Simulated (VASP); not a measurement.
# Sb3Pt (Fm-3m) in VASP: single point with PBE

Aim: the single point of Sb3Pt with PBE.

Program: VASP 6.6.1. These are calculated values, not measurements. Logs are shortened: lines on timing, memory, paths and dates and some standing lists are left out, and cuts for length are marked.

**1. The cell of the first run**

Symmetry: Fm-3m, No. 225, cubic system. Conventional cell: a = 7.219 Å, b = 7.219 Å, c = 7.219 Å, α = 90.00°, β = 90.00°, γ = 90.00°. Sb (site symmetry -43m) has 10 Sb at 3.13 to 3.61 Å and 4 Pt at 3.13 Å within 4.1 Å. Within 4.1 Å of Sb (site symmetry m-3m) lie 8 Sb at 3.13 Å and 6 Pt at 3.61 Å. Within 4.1 Å of Pt (site symmetry m-3m) lie 14 Sb at 3.13 to 3.61 Å.

The cell was generated, and may not be a known phase.

**2. Single point, PBE**

The input, INCAR:

```
PREC = Accurate
ENCUT = 500
EDIFF = 1E-6
ISMEAR = 0
SIGMA = 0.1
LREAL = False
LASPH = True
NELM = 120
ALGO = Normal
ISIF = 2
LWAVE = False
LCHARG = True
GGA = PE
LELF = True
LVHAR = True
NBANDS = 20
GGA_COMPAT = False
```

The input, KPOINTS:

```
Automatic mesh
0
Gamma
  4 4 4
```

The input, POSCAR:

```
Sb3Pt
1.0
    0.0000000000      3.6095843629      3.6095843629
    3.6095843629      0.0000000000      3.6095843629
    3.6095843629      3.6095843629      0.0000000000
Sb Pt
3 1
Direct
    0.2500000000      0.2500000000      0.2500000000
    0.7500000000      0.7500000000      0.7500000000
    0.5000000000      0.5000000000      0.5000000000
    0.0000000000      0.0000000000      0.0000000000
```

Potentials or basis: VASP PAW PBE potentials, release 64 (Sb, Pt).

The run is started by

```bash
> cat potpaw_PBE.64/Sb/POTCAR potpaw_PBE.64/Pt/POTCAR > POTCAR
> mpirun -np 1 vasp_std > vasp.out
```

OUTCAR:

```text
PREC = Accurate
   ENCUT = 500
   EDIFF = 1E-6
   ISMEAR = 0
   LREAL = False
   LASPH = True
   NELM = 120
   ISIF = 2
   GGA = PE

 ion  position               nearest neighbor table
   1  0.250  0.250  0.250-   4 3.13   4 3.13   4 3.13   3 3.13   4 3.13   3 3.13   3 3.13   3 3.13
                             2 3.61   2 3.61   2 3.61   2 3.61   2 3.61   2 3.61
   2  0.750  0.750  0.750-   3 3.13   3 3.13   3 3.13   3 3.13   4 3.13   4 3.13   4 3.13   4 3.13
                             1 3.61   1 3.61   1 3.61   1 3.61   1 3.61   1 3.61
   3  0.500  0.500  0.500-   1 3.13   1 3.13   1 3.13   1 3.13   2 3.13   2 3.13   2 3.13   2 3.13
                             4 3.61   4 3.61   4 3.61   4 3.61   4 3.61   4 3.61
   4  0.000  0.000  0.000-   2 3.13   2 3.13   2 3.13   1 3.13   2 3.13   1 3.13   1 3.13   1 3.13
                             3 3.61   3 3.61   3 3.61   3 3.61   3 3.61   3 3.61

  LATTYP: Found a face centered cubic cell.
 ALAT       =     7.2191687258

  Lattice vectors:

 A1 = (   0.0000000000,   3.6095843629,   3.6095843629)
 A2 = (   3.6095843629,   0.0000000000,   3.6095843629)
 A3 = (   3.6095843629,   3.6095843629,   0.0000000000)

Analysis of symmetry for initial positions (statically):
=====================================================================
 Subroutine PRICEL returns:
 Original cell was already a primitive cell.

 Routine SETGRP: Setting up the symmetry group for a
 face centered cubic supercell.

 Subroutine GETGRP returns: Found 48 space group operations
 (whereof 48 operations were pure point group operations)
 out of a pool of 48 trial point group operations.

The static configuration has the point symmetry O_h .

Analysis of symmetry for dynamics (positions and initial velocities):
=====================================================================
 Subroutine PRICEL returns:
 Original cell was already a primitive cell.

 Routine SETGRP: Setting up the symmetry group for a
 face centered cubic supercell.

 Subroutine GETGRP returns: Found 48 space group operations
 (whereof 48 operations were pure point group operations)
 out of a pool of 48 trial point group operations.

The dynamic configuration has the point symmetry O_h .

 Subroutine INISYM returns: Found 48 space group operations
 (whereof 48 operations are pure point group operations),
 and found     1 'primitive' translations

----------------------------------------------------------------------------------------

                                     Primitive cell

  volume of cell :      94.0593

  direct lattice vectors                    reciprocal lattice vectors
     0.000000000  3.609584363  3.609584363    -0.138520104  0.138520104  0.138520104
     3.609584363  0.000000000  3.609584363     0.138520104 -0.138520104  0.138520104
     3.609584363  3.609584363  0.000000000     0.138520104  0.138520104 -0.138520104

  length of vectors
     5.104723161  5.104723161  5.104723161     0.239923857  0.239923857  0.239923857

  position of ions in fractional coordinates (direct lattice)
     0.250000000  0.250000000  0.250000000
     0.750000000  0.750000000  0.750000000
     0.500000000  0.500000000  0.500000000
     0.000000000  0.000000000  0.000000000

  ion indices of the primitive-cell ions
   primitive index   ion index
                 1           1
                 2           2
                 3           3
                 4           4

----------------------------------------------------------------------------------------

 KPOINTS: Automatic mesh

Automatic generation of k-mesh.
 Grid dimensions read from file:
 generate k-points for:    4    4    4

 Generating k-lattice:

  Cartesian coordinates                     Fractional coordinates (reciprocal lattice)
    -0.034630026  0.034630026  0.034630026     0.250000000  0.000000000  0.000000000
     0.034630026 -0.034630026  0.034630026     0.000000000  0.250000000  0.000000000
     0.034630026  0.034630026 -0.034630026     0.000000000  0.000000000  0.250000000

  Length of vectors
     0.059980964  0.059980964  0.059980964

  Shift w.r.t. Gamma in fractional coordinates (k-lattice)
     0.000000000  0.000000000  0.000000000

 Subroutine IBZKPT returns following result:
 ===========================================

 Found      8 irreducible k-points:

 Following reciprocal coordinates:
            Coordinates               Weight
  0.000000  0.000000  0.000000      1.000000
  0.250000  0.000000  0.000000      8.000000
  0.500000  0.000000  0.000000      4.000000
  0.250000  0.250000  0.000000      6.000000
  0.500000  0.250000  0.000000     24.000000
 -0.250000  0.250000  0.000000     12.000000
  0.500000  0.500000  0.000000      3.000000
 -0.250000  0.500000  0.250000      6.000000
   k-points           NKPTS =      8   k-points in BZ     NKDIM =      8   number of bands    NBANDS=     20
   number of dos      NEDOS =    301   number of ions     NIONS =      4
   total plane-waves  NPLWV =  64000
   dimension x,y,z NGX =    40 NGY =   40 NGZ =   40
   dimension x,y,z NGXF=    80 NGYF=   80 NGZF=   80
   ions per type =               3   1
   NGX,Y,Z   is equivalent  to a cutoff of  13.03, 13.03, 13.03 a.u.
   NGXF,Y,Z  is equivalent  to a cutoff of  26.05, 26.05, 26.05 a.u.
 SYSTEM =  unknown system
   PREC   = accura    normal or accurate (medium, high low for compatibility)
   ISTART =      0    job   : 0-new  1-cont  2-samecut
   ICHARG =      2    charge: 1-file 2-atom 10-const
   ISPIN  =      1    spin polarized calculation?
   LNONCOLLINEAR =      F non collinear calculations
   LSORBIT =      F    spin-orbit coupling
   LASPH  =      T    aspherical Exc in radial PAW
   ENCUT  =  500.0 eV  36.75 Ry    6.06 a.u.   9.31  9.31  9.31*2*pi/ulx,y,z
   NELM   =    120;   NELMIN=  2; NELMDL= -5     # of ELM steps
   EDIFF  = 0.1E-05   stopping-criterion for ELM
   LREAL  =      F    real-space projection
   EDIFFG = 0.1E-04   stopping-criterion for IOM
   NSW    =      0    number of steps for IOM
   IBRION =     -1    ionic relax: 0-MD 1-quasi-New 2-CG
   NFREE  =      0    steps in history (QN), initial steepest desc. (CG)
   ISIF   =      2    stress and relaxation
   ISYM   =      2    0-nonsym 1-usesym 2-fastsym
   POTIM  = 0.5000    time-step for ionic-motion
   TEBEG  =    0.0;   TEEND  =   0.0 temperature during run
   PSTRESS=    0.0 pullay stress
   NELECT =      25.0000    total number of electrons
   NUPDOWN=      -1.0000    fix difference up-down
   EMIN   =  10.00;   EMAX   =-10.00  energy-range for DOS
   EFERMI =   0.00;   METHOD = LEGACY
   ISMEAR =     0;   SIGMA  =   0.10  broadening in eV -4-tet -1-fermi 0-gaus
   EFERMI_NEDOS =   21; number of points for ismear=-14 and -15
   IALGO  =     38    algorithm
   IMIX   =      4    mixing-type and parameters
     AMIX     =   0.40;   BMIX     =  1.00
     AMIX_MAG =   1.60;   BMIX_MAG =  1.00
  volume/ion in A,a.u.               =      23.51       158.69
  Fermi-wavevector in a.u.,A,eV,Ry     =   1.052578  1.989084 15.074174  1.107921
  Thomas-Fermi vector in A             =   2.187666
   LORBIT       =      0    0 simple, 1 ext, 2 COOP (PROOUT), +10 PAW based schemes
   GGA     = PE    functional components
   LHFCALC =     F    Hartree Fock is set to
   AEXX    =    0.0000 exact exchange contribution
   IVDW    =     0    specifies the selected vdW correction
   LEPSILON=     F    determine dielectric tensor
   LRPA    =     F    only Hartree local field effects (RPA)
 non-spin polarized calculation
 Gauss-broadening in eV      SIGMA  =   0.10
  energy-cutoff  :      500.00
  volume of cell :       94.06
 maximum number of plane-waves:      2421
 NGX is ok and might be reduce to    40
   NGX = 19   NGY = 19   NGZ = 19

 number of electron      25.0000001 magnetization

 Free energy of the ion-electron system (eV)
  ---------------------------------------------------
  ext. energy  EPLUGINS =         0.00000000
  ---------------------------------------------------
  free energy    TOTEN  =       -17.68557282 eV

  energy without entropy =      -17.67508348  energy(sigma->0) =      -17.68032815

 E-fermi :   9.1989     XC(G=0): -10.8640

 val. band max:        9.1920608700   @ k =   0.2500   0.2500   0.0000
 cond. band min:       9.2427867394   @ k =   0.0000   0.0000   0.0000
 fundamental gap:      0.0507258694
 Fermi energy:         9.1989426699

 k-point     1 :       0.0000    0.0000    0.0000
  band No.  band energies     occupation
      1      -3.8867      2.00000
      2       1.5373      2.00000
      3       3.0919      2.00000
      4       4.7320      2.00000
      5       4.7320      2.00000
      6       4.7320      2.00000
[... 12 lines left out ...]
     19      14.3323      0.00000
     20      14.3323      0.00000

 k-point     2 :       0.2500    0.0000    0.0000
  band No.  band energies     occupation
      1      -3.3647      2.00000
      2       0.4229      2.00000
      3       2.0611      2.00000
      4       4.6074      2.00000
      5       4.6074      2.00000
      6       5.7533      2.00000
[... 12 lines left out ...]
     19      15.6168      0.00000
     20      15.6168      0.00000

 k-point     3 :       0.5000    0.0000    0.0000
  band No.  band energies     occupation
      1      -2.2139      2.00000
      2      -1.3276      2.00000
      3       1.6558      2.00000
      4       4.3876      2.00000
      5       4.3876      2.00000
      6       5.1581      2.00000
[... 12 lines left out ...]
     19      13.6841      0.00000
     20      13.9724      0.00000

 k-point     4 :       0.2500    0.2500    0.0000
  band No.  band energies     occupation
      1      -3.1888      2.00000
      2       0.6017      2.00000
      3       1.3912      2.00000
      4       4.1111      2.00000
      5       4.1111      2.00000
      6       5.7312      2.00000
[... 12 lines left out ...]
     19      14.4858      0.00000
     20      15.3033      0.00000

 k-point     5 :       0.5000    0.2500    0.0000
  band No.  band energies     occupation
      1      -2.0775      2.00000
      2      -0.6986      2.00000
      3       0.3971      2.00000
      4       3.8003      2.00000
      5       4.0384      2.00000
      6       6.0574      2.00000
[... 12 lines left out ...]
     19      14.7481      0.00000
     20      15.9947      0.00000

 k-point     6 :      -0.2500    0.2500    0.0000
  band No.  band energies     occupation
      1      -2.5388      2.00000
      2      -0.2696      2.00000
      3       0.5839      2.00000
      4       4.3793      2.00000
      5       4.5750      2.00000
      6       5.5719      2.00000
[... 12 lines left out ...]
     19      15.3979      0.00000
     20      16.3235      0.00000

 k-point     7 :       0.5000    0.5000    0.0000
  band No.  band energies     occupation
      1      -1.3650      2.00000
      2      -1.0962      2.00000
      3       0.0298      2.00000
      4       3.7630      2.00000
      5       3.7630      2.00000
      6       4.6696      2.00000
[... 12 lines left out ...]
     19      14.7540      0.00000
     20      16.5130      0.00000

 k-point     8 :      -0.2500    0.5000    0.2500
  band No.  band energies     occupation
      1      -1.0120      2.00000
      2      -0.8198      2.00000
      3      -0.8198      2.00000
      4       2.6691      2.00000
      5       5.4864      2.00000
      6       5.4864      2.00000
[... 12 lines left out ...]
     19      15.4148      0.00000
     20      15.4148      0.00000

------------------------ aborting loop because EDIFF is reached ----------------------------------------

  FORCE on cell =-STRESS in cart. coord.  units (eV):
  Direction    XX          YY          ZZ          XY          YZ          ZX
  --------------------------------------------------------------------------------------
  -------------------------------------------------------------------------------------
  Total       -0.1591912     -0.1591912     -0.1591912      0.0000000      0.0000000      0.0000000
  in kB       -2.7116146     -2.7116146     -2.7116146      0.0000000      0.0000000      0.0000000
  external PRESSURE =      -2.7116146 kB  Pullay stress =       0.0000000 kB

 VOLUME and BASIS-vectors are now :
 -----------------------------------------------------------------------------
  energy-cutoff  :      500.00
  volume of cell :       94.06
      direct lattice vectors                 reciprocal lattice vectors
     0.000000000  3.609584363  3.609584363    -0.138520104  0.138520104  0.138520104
     3.609584363  0.000000000  3.609584363     0.138520104 -0.138520104  0.138520104
     3.609584363  3.609584363  0.000000000     0.138520104  0.138520104 -0.138520104

 POSITION                                       TOTAL-FORCE (eV/Angst)
 -----------------------------------------------------------------------------------
      1.80479      1.80479      1.80479         0.000000      0.000000      0.000000
      5.41438      5.41438      5.41438        -0.000000     -0.000000     -0.000000
      3.60958      3.60958      3.60958        -0.000000     -0.000000     -0.000000
      0.00000      0.00000      0.00000        -0.000000     -0.000000     -0.000000
 -----------------------------------------------------------------------------------
    total drift:                               -0.000000      0.000000      0.000000

  FREE ENERGIE OF THE ION-ELECTRON SYSTEM (eV)
  ---------------------------------------------------
  free  energy   TOTEN  =       -17.6855728245 eV

  energy  without entropy=      -17.6750834791  energy(sigma->0) =      -17.68032815
```

Run time: 23 s. Hardware: 1 thread of Intel Xeon 8481C, shared host; peak memory 0.24 GiB.

Results:

```yaml
Free_energy: -17.6856 eV
Pressure: -0.3 GPa
Band_gap_on_the_k_mesh: zero (an odd number of electrons rules out a gap without spin polarisation)
```

Levels at points of the mesh, in eV from the Fermi level:
| k point | band 9 | band 10 | band 11 | band 12 | band 13 | band 14 | band 15 | band 16 |
| --- | --- | --- | --- | --- | --- | --- | --- | --- |
| (0.00, 0.00, 0.00) | -2.62 | -2.62 | -2.62 | 0.04 | 0.04 | 0.04 | 0.49 | 0.49 |
| (0.50, 0.00, 0.00) | -2.35 | -2.35 | -1.49 | -0.99 | -0.99 | 0.65 | 1.48 | 3.58 |
| (0.50, 0.50, 0.00) | -2.45 | -2.16 | -1.66 | 1.08 | 1.98 | 1.98 | 2.23 | 2.75 |

Caveat: the k points lie up to 0.38 Å⁻¹ apart, too coarse for converged energies and pressures of a metal; spin-orbit coupling is left out, which moves the levels of the heavy elements; an odd number of electrons without spin polarisation forces a metal; a magnetic or distorted state may lie lower.

The gap in the log of VASP goes by the Fermi energy; the results here count the filled bands.